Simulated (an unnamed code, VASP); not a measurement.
**Two plane-wave programs on V2W**

```
V W
1.0
     1.48561    0.85772    5.84326
    -1.48561    0.85772    5.84326
     0.00000   -1.71543    5.84326
V W
2 1
Direct
  0.77841 0.77841 0.77841
  0.22159 0.22159 0.22159
  0.00000 0.00000 0.00000
```

Alike in both runs: functional PBE; k mesh 6 × 6 × 6; occupations gaussian, width 0.1 eV; no spin polarisation.

The unnamed code relaxed the structure, and its values are those at the end. VASP's run is a single point on that final structure, the one shown.

|  | VASP | unnamed code |
| --- | --- | --- |
| version | VASP 6.6.1 | unnamed code |
| potentials or method | VASP PAW PBE potentials, release 64 (V_sv, W_sv) | scalar-relativistic, plane waves, PAW |
| plane-wave cutoff (eV) | 520 | 420 |
| valence electrons in the cell | 40 | 40 |

```tsv
	VASP	unnamed code	unnamed code less VASP
gap on the k mesh at the Fermi level (eV)	none	none	-
pressure (GPa)	0.3	0.0	-0.37
rms of the force components (eV/Å)	0.014	0.002	-0.0124
```

A gap of «none» marks a metal or a gap that the smearing closes. The functional is the same, so the differences come from potentials, cutoffs and numerics.

The k mesh is coarse, so the values compare programs but aren't converged. Spin-orbit coupling is off throughout.

Cost of the runs:

|  | unnamed code | VASP |
| --- | --- | --- |
| wall time | 31 s | not given |
| run on | 1 thread | 1 core |
| processor | Arm Neoverse V1 | virtual AMD Turin |
| launch command | `dft run input.yaml --threads 1 --pin off --max-ram 2560MiB --backend cpu --events-out ev --progress --plain --runs-dir out` | `mpirun -np 1 vasp_std > vasp.out` |

Each time is that of a single run on a host shared with other jobs, which can slow it. The unnamed code's time covers its whole relaxation, of 13 steps. The unnamed code was a development build.
